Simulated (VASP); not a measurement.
# Al36C (a cell with a defect) in VASP: single point with PBE

Aim: the single point of Al36C (a cell with a defect) with PBE.

All numbers are computed with VASP 6.6.1; they aren't measurements. Logs are shortened: lines on timing, memory, paths and dates and some standing lists are left out, and cuts for length are marked.

## Step 1: The cell of the first run

The cell holds a defect, 37 atoms: a = 8.568 Å, b = 8.568 Å, c = 11.424 Å, α = 60.00°, β = 60.00°, γ = 60.00°.

## Step 2: Single point, PBE

Contents of INCAR:

```
ALGO = Normal ; EDIFF = 1E-6
ENCUT = 520 ; GGA = PE
GGA_COMPAT = F ; ISIF = 2
ISMEAR = 1 ; LASPH = T
LCHARG = T ; LELF = T
LREAL = Auto ; LVHAR = T
LWAVE = F ; NBANDS = 80
NELM = 120 ; PREC = Accurate
SIGMA = 0.1
```

Contents of KPOINTS:

```
k-points
0
Gamma
  1 1 1
```

Contents of POSCAR:

```
Al36C
1.0
    0.0000000000      6.0583944000      6.0583944000
    6.0583944000      0.0000000000      6.0583944000
    8.0778592000      8.0778592000      0.0000000000
Al C
36 1
Direct
    0.0021006391     -0.0051618462     -0.0031520109
   -0.0071424865      0.0148067283      0.2448563352
   -0.0056755136      0.0037030438      0.5003724873
    0.0077309262      0.0020729915      0.7484541201
    0.0071545359      0.3347116193     -0.0080437153
   -0.0091893159      0.3427073846      0.2494379328
    0.0108508122      0.3388055258      0.4976893507
    0.0088612587      0.3286053810      0.7471326066
    0.0038401264      0.6707235831     -0.0051684486
   -0.0098987448      0.6602089986      0.2547513455
    0.0097879894      0.6703407259      0.4921063120
   -0.0041630667      0.6574884758      0.7560945727
    0.3400488420      0.0084415105     -0.0063825079
    0.3312992465     -0.0005853861      0.2520085396
    0.3464729863      0.0032069553      0.4923096456
    0.3295745322      0.0012578415      0.7546990297
    0.3323752742      0.3353227548      0.0000118224
    0.3374275204      0.3245384619      0.2485885122
    0.3355461638      0.3328617893      0.4989222887
    0.3287590521      0.3344300265      0.7557561786
    0.3408752160      0.6638888515     -0.0126794114
    0.3236481270      0.6867978090      0.2124071437
    0.3213866367      0.6736415180      0.5333390807
    0.3378984372      0.6608481944      0.7602931480
    0.6717675066     -0.0148426289      0.0056348469
    0.6615403745     -0.0083156521      0.2513551487
    0.6629485858      0.0042029287      0.5014079721
    0.6705692518     -0.0016375626      0.7560358319
    0.6741707836      0.3318654032     -0.0047018027
    0.6588915703      0.3407911179      0.2522155870
    0.6582025264      0.3348203115      0.5036243390
    0.6671574568      0.3294897737      0.7573367954
    0.6719154006      0.6688414838     -0.0029965241
    0.6395042555      0.6651693062      0.2640584525
    0.6778465100      0.6621610009      0.4978928699
    0.6715780174      0.6627525768      0.7488773139
    0.3816740620      0.5875662370      0.3841964713
```

Potentials or basis: VASP PAW PBE potentials, release 64 (Al, C).

Started as:

```sh
$ cat potpaw_PBE.64/Al/POTCAR potpaw_PBE.64/C/POTCAR > POTCAR
$ mpirun -np 1 vasp_gam > vasp.out
```

OUTCAR:

```text
EDIFF = 1E-6
   ENCUT = 520
   GGA = PE
   ISIF = 2
   ISMEAR = 1
   LASPH = T
   LREAL = Auto
   NELM = 120
   PREC = Accurate

 ion  position               nearest neighbor table
   1  0.002  0.995  0.997-   9 2.78   4 2.78  16 2.79  25 2.82  29 2.85   8 2.86  21 2.87   2 2.88
                             5 2.91  10 2.91  26 2.91  13 2.94
   2  0.993  0.015  0.245-   5 2.82   6 2.83  30 2.83  22 2.85  14 2.88   3 2.88  27 2.88   1 2.88
                            11 2.89  26 2.91  13 2.92  10 2.99
   3  0.994  0.004  0.500-  27 2.83  23 2.84  11 2.84  28 2.85  31 2.86  14 2.86   2 2.88   6 2.89
                             4 2.89   7 2.93  12 2.94  15 2.97
   4  0.008  0.002  0.748-   1 2.78  16 2.79   8 2.80   9 2.83  28 2.86  32 2.86   7 2.88  24 2.88
                             3 2.89  25 2.91  15 2.91  12 2.96
   5  0.007  0.335  0.992-  20 2.73  12 2.73   8 2.82   2 2.82  13 2.82  17 2.84  29 2.85  33 2.87
                             9 2.88   1 2.91   6 2.91  30 2.98
   6  0.991  0.343  0.249-  10 2.75   2 2.83  30 2.84   9 2.86  31 2.88   3 2.89  17 2.89  18 2.89
                            34 2.89   5 2.91   7 2.91  14 2.93
   7  0.011  0.339  0.498-  19 2.76  10 2.77   8 2.80  11 2.80  35 2.81  18 2.83   4 2.88  15 2.88
                             6 2.91   3 2.93  32 2.96  31 3.01
   8  0.009  0.329  0.747-  16 2.78   4 2.80   7 2.80  12 2.82   5 2.82  20 2.82  19 2.82  29 2.85
                             1 2.86  32 2.87  36 2.88  11 2.92
   9  0.004  0.671  0.995-  25 2.77  24 2.77   1 2.78  21 2.82  12 2.82   4 2.83  33 2.84  17 2.84
[... 40 lines left out ...]
                            18 2.89  30 2.91  26 2.92  25 2.92
  30  0.659  0.341  0.252-  37 2.64  34 2.77  19 2.79   2 2.83   6 2.84  31 2.84  18 2.85  33 2.86
                            27 2.87  29 2.91  22 2.95   5 2.98  26 2.98
  31  0.658  0.335  0.504-  37 2.70  34 2.79  19 2.80  27 2.83  30 2.84  20 2.85   3 2.86  35 2.86
                             6 2.88  28 2.89  32 2.91  23 2.92   7 3.01
  32  0.667  0.329  0.757-  29 2.76  17 2.82  36 2.83  28 2.83  24 2.83   4 2.86   8 2.87  20 2.89
                            25 2.89  35 2.91  31 2.91   7 2.96
  33  0.672  0.669  0.997-  22 2.75  25 2.76  12 2.77  28 2.79   9 2.84  36 2.86  30 2.86   5 2.87
                            13 2.88  29 2.89  34 2.91  21 2.92
  34  0.640  0.665  0.264-  37 2.17  14 2.76  30 2.77  31 2.79  26 2.82  35 2.84  25 2.86   6 2.89
                            33 2.91  23 2.92  10 2.93  22 2.95   9 3.10
  35  0.678  0.662  0.498-  10 2.73   7 2.81  26 2.82  23 2.83  34 2.84  36 2.84  11 2.85  31 2.86
                            15 2.88  27 2.89  32 2.91  24 2.96
  36  0.672  0.663  0.749-  21 2.78  12 2.80  24 2.80  29 2.83  32 2.83  35 2.84  33 2.86   8 2.88
                            27 2.88  28 2.91  16 2.92  11 2.92
  37  0.382  0.588  0.384-  22 1.93  23 1.93  19 2.03  34 2.17  11 2.62  30 2.64  31 2.70

  LATTYP: Found a base centered monoclinic cell.
 ALAT       =    14.8399749405
 B/A-ratio  =     0.5773502692
 C/A-ratio  =     0.7698003589
 COS(beta)  =    -0.5773502692

  Lattice vectors:

 A1 = (   0.0000000000,  -6.0583944000,  -6.0583944000)
 A2 = (  -6.0583944000,   0.0000000000,  -6.0583944000)
 A3 = (   8.0778592000,   8.0778592000,   0.0000000000)

Analysis of symmetry for initial positions (statically):
=====================================================================
 Subroutine PRICEL returns:
 Original cell was already a primitive cell.

 Routine SETGRP: Setting up the symmetry group for a
 base centered monoclinic supercell.

 Subroutine GETGRP returns: Found  1 space group operations
 (whereof  1 operations were pure point group operations)
 out of a pool of  4 trial point group operations.

The static configuration has the point symmetry C_1 .

Analysis of symmetry for dynamics (positions and initial velocities):
=====================================================================
 Subroutine PRICEL returns:
 Original cell was already a primitive cell.

 Routine SETGRP: Setting up the symmetry group for a
 base centered monoclinic supercell.

 Subroutine GETGRP returns: Found  1 space group operations
 (whereof  1 operations were pure point group operations)
 out of a pool of  4 trial point group operations.

The dynamic configuration has the point symmetry C_1 .

 Subroutine INISYM returns: Found  1 space group operations
 (whereof  1 operations are pure point group operations),
 and found     1 'primitive' translations

----------------------------------------------------------------------------------------

                                     Primitive cell

  volume of cell :     592.9818

  direct lattice vectors                    reciprocal lattice vectors
     0.000000000  6.058394400  6.058394400    -0.082530117  0.082530117  0.082530117
     6.058394400  0.000000000  6.058394400     0.082530117 -0.082530117  0.082530117
     8.077859200  8.077859200  0.000000000     0.061897588  0.061897588 -0.061897588

  length of vectors
     8.567863527  8.567863527 11.423818036     0.142946356  0.142946356  0.107209767

  position of ions in fractional coordinates (direct lattice)
     0.002100639  0.994838154  0.996847989
     0.992857513  0.014806728  0.244856335
     0.994324486  0.003703044  0.500372487
     0.007730926  0.002072992  0.748454120
     0.007154536  0.334711619  0.991956285
     0.990810684  0.342707385  0.249437933
[... 29 lines left out ...]
     0.671578017  0.662752577  0.748877314
     0.381674062  0.587566237  0.384196471

  ion indices of the primitive-cell ions
   primitive index   ion index
                 1           1
                 2           2
                 3           3
                 4           4
                 5           5
                 6           6
[... 29 lines left out ...]
                36          36
                37          37

----------------------------------------------------------------------------------------

 KPOINTS: k-points

Automatic generation of k-mesh.
 Grid dimensions read from file:
 generate k-points for:    1    1    1

 Generating k-lattice:

  Cartesian coordinates                     Fractional coordinates (reciprocal lattice)
    -0.082530117  0.082530117  0.082530117     1.000000000  0.000000000  0.000000000
     0.082530117 -0.082530117  0.082530117     0.000000000  1.000000000  0.000000000
     0.061897588  0.061897588 -0.061897588     0.000000000  0.000000000  1.000000000

  Length of vectors
     0.142946356  0.142946356  0.107209767

  Shift w.r.t. Gamma in fractional coordinates (k-lattice)
     0.000000000  0.000000000  0.000000000

 Subroutine IBZKPT returns following result:
 ===========================================

 Found      1 irreducible k-points:

 Following reciprocal coordinates:
            Coordinates               Weight
  0.000000  0.000000  0.000000      1.000000
   k-points           NKPTS =      1   k-points in BZ     NKDIM =      1   number of bands    NBANDS=     80
   number of dos      NEDOS =    301   number of ions     NIONS =     37
   total plane-waves  NPLWV = 368640
   dimension x,y,z NGX =    64 NGY =   64 NGZ =   90
   dimension x,y,z NGXF=   128 NGYF=  128 NGZF=  180
   ions per type =              36   1
   NGX,Y,Z   is equivalent  to a cutoff of  12.42, 12.42, 13.10 a.u.
   NGXF,Y,Z  is equivalent  to a cutoff of  24.84, 24.84, 26.19 a.u.
 SYSTEM =  unknown system
   PREC   = accura    normal or accurate (medium, high low for compatibility)
   ISTART =      0    job   : 0-new  1-cont  2-samecut
   ICHARG =      2    charge: 1-file 2-atom 10-const
   ISPIN  =      1    spin polarized calculation?
   LNONCOLLINEAR =      F non collinear calculations
   LSORBIT =      F    spin-orbit coupling
   LASPH  =      T    aspherical Exc in radial PAW
   ENCUT  =  520.0 eV  38.22 Ry    6.18 a.u.  15.93 15.93 21.24*2*pi/ulx,y,z
   NELM   =    120;   NELMIN=  2; NELMDL= -5     # of ELM steps
   EDIFF  = 0.1E-05   stopping-criterion for ELM
   LREAL  =      T    real-space projection
   EDIFFG = 0.1E-04   stopping-criterion for IOM
   NSW    =      0    number of steps for IOM
   IBRION =     -1    ionic relax: 0-MD 1-quasi-New 2-CG
   NFREE  =      0    steps in history (QN), initial steepest desc. (CG)
   ISIF   =      2    stress and relaxation
   ISYM   =      2    0-nonsym 1-usesym 2-fastsym
   POTIM  = 0.5000    time-step for ionic-motion
   TEBEG  =    0.0;   TEEND  =   0.0 temperature during run
   PSTRESS=    0.0 pullay stress
   NELECT =     112.0000    total number of electrons
   NUPDOWN=      -1.0000    fix difference up-down
   EMIN   =  10.00;   EMAX   =-10.00  energy-range for DOS
   EFERMI =   0.00;   METHOD = LEGACY
   ISMEAR =     1;   SIGMA  =   0.10  broadening in eV -4-tet -1-fermi 0-gaus
   EFERMI_NEDOS =   21; number of points for ismear=-14 and -15
   IALGO  =     38    algorithm
   IMIX   =      4    mixing-type and parameters
     AMIX     =   0.40;   BMIX     =  1.00
     AMIX_MAG =   1.60;   BMIX_MAG =  1.00
  volume/ion in A,a.u.               =      16.03       108.15
  Fermi-wavevector in a.u.,A,eV,Ry     =   0.939291  1.775004 12.003992  0.882268
  Thomas-Fermi vector in A             =   2.066589
   LORBIT       =      0    0 simple, 1 ext, 2 COOP (PROOUT), +10 PAW based schemes
   GGA     = PE    functional components
   LHFCALC =     F    Hartree Fock is set to
   AEXX    =    0.0000 exact exchange contribution
   IVDW    =     0    specifies the selected vdW correction
   LEPSILON=     F    determine dielectric tensor
   LRPA    =     F    only Hartree local field effects (RPA)
 non-spin polarized calculation
 Methfessel and Paxton  Order N= 1 SIGMA  =   0.10
  energy-cutoff  :      520.00
  volume of cell :      592.98
 maximum number of plane-waves:      7995
 NGX is ok and might be reduce to    64

 number of electron     112.0000000 magnetization

 Free energy of the ion-electron system (eV)
  ---------------------------------------------------
  ext. energy  EPLUGINS =         0.00000000
  ---------------------------------------------------
  free energy    TOTEN  =      -138.34878098 eV

  energy without entropy =     -138.36277684  energy(sigma->0) =     -138.35344627

 E-fermi :   8.0063     XC(G=0): -10.2588

 val. band max:        7.9334786604   @ k =   0.0000   0.0000   0.0000
 cond. band min:       8.2438648539   @ k =   0.0000   0.0000   0.0000
 fundamental gap:      0.3103861935
 Fermi energy:         8.0062920386

 k-point     1 :       0.0000    0.0000    0.0000
  band No.  band energies     occupation
      1      -4.2298      2.00000
      2      -2.6610      2.00000
      3      -1.3917      2.00000
      4      -1.1850      2.00000
      5      -0.4834      2.00000
      6      -0.3441      2.00000
[... 60 lines left out ...]
     67       9.2784     -0.00000
     68       9.4435     -0.00000
 [bands above 68 left out]

------------------------ aborting loop because EDIFF is reached ----------------------------------------

  FORCE on cell =-STRESS in cart. coord.  units (eV):
  Direction    XX          YY          ZZ          XY          YZ          ZX
  --------------------------------------------------------------------------------------
  -------------------------------------------------------------------------------------
  Total        8.1718727      9.3824125     -0.5399823    -31.8223919     29.1770730     31.8773497
  in kB       22.0795805     25.3503375     -1.4589780    -85.9809112     78.8335246     86.1294017
  external PRESSURE =      15.3236466 kB  Pullay stress =       0.0000000 kB

 VOLUME and BASIS-vectors are now :
 -----------------------------------------------------------------------------
  energy-cutoff  :      520.00
  volume of cell :      592.98
      direct lattice vectors                 reciprocal lattice vectors
     0.000000000  6.058394400  6.058394400    -0.082530117  0.082530117  0.082530117
     6.058394400  0.000000000  6.058394400     0.082530117 -0.082530117  0.082530117
     8.077859200  8.077859200  0.000000000     0.061897588  0.061897588 -0.061897588

 POSITION                                       TOTAL-FORCE (eV/Angst)
 -----------------------------------------------------------------------------------
     14.07952      8.06512      6.03985         0.013250      0.057054     -0.006124
      2.06762      7.99304      6.10483        -0.010977     -0.018043      0.000149
      4.06437     10.06595      6.04644         0.010967      0.032703     -0.016200
      6.05847      6.09274      0.05940        -0.053219     -0.032172      0.004788
     10.04070      8.05623      2.07116        -0.018998      0.047332     -0.004390
      4.09118      8.01765      8.07898        -0.015997      0.001249      0.028365
[... 29 lines left out ...]
     10.06454     10.11801      8.08390         0.048352     -0.017076      0.002601
      6.66319      5.41582      5.87204        -0.142631     -0.020511     -0.027190
 -----------------------------------------------------------------------------------
    total drift:                               -0.005869      0.016558     -0.002040

  FREE ENERGIE OF THE ION-ELECTRON SYSTEM (eV)
  ---------------------------------------------------
  free  energy   TOTEN  =      -138.3487809829 eV

  energy  without entropy=     -138.3627768369  energy(sigma->0) =     -138.35344627
```

Run time: 94 s. Hardware: 1 thread of Intel Xeon 8481C, shared host; peak memory 0.71 GiB.

What came out:

```yaml
Free_energy: -138.3488 eV
Pressure: 1.5 GPa
Largest_force: 0.276 eV/Å
```

Forces in eV/Å, atoms in the order of the input:
```
Al   0.013  0.057 -0.006
Al  -0.011 -0.018  0.000
Al   0.011  0.033 -0.016
Al  -0.053 -0.032  0.005
Al  -0.019  0.047 -0.004
Al  -0.016  0.001  0.028
Al  -0.014 -0.008 -0.041
Al   0.007 -0.027 -0.034
Al   0.030 -0.002  0.007
Al   0.020 -0.017 -0.002
Al  -0.128  0.145  0.171
Al   0.067 -0.072  0.008
Al   0.034 -0.061  0.002
Al   0.037 -0.025  0.041
Al   0.045 -0.036 -0.023
Al  -0.039  0.003  0.016
Al  -0.027 -0.002 -0.017
Al   0.016 -0.016 -0.008
Al   0.015  0.031 -0.031
Al   0.011  0.029  0.044
Al  -0.011  0.001  0.014
Al   0.243  0.129 -0.026
Al  -0.044 -0.182  0.031
Al  -0.010  0.001 -0.006
Al  -0.004  0.003  0.055
Al   0.038  0.013  0.043
Al   0.019  0.001 -0.017
Al  -0.056 -0.008 -0.041
Al   0.012 -0.018 -0.017
Al  -0.143  0.007  0.017
Al   0.009  0.162 -0.018
Al   0.022 -0.038 -0.003
Al  -0.022  0.011 -0.019
Al   0.038 -0.070 -0.117
Al   0.001 -0.005 -0.013
Al   0.048 -0.017  0.003
C   -0.143 -0.021 -0.027
```

Stress tensor (GPa, compression positive):
```
 2.21 -8.60  8.61
-8.60  2.54  7.88
 8.61  7.88 -0.15
```

Caveat: the k points lie up to 0.90 Å⁻¹ apart, too coarse for converged energies, forces and pressures.
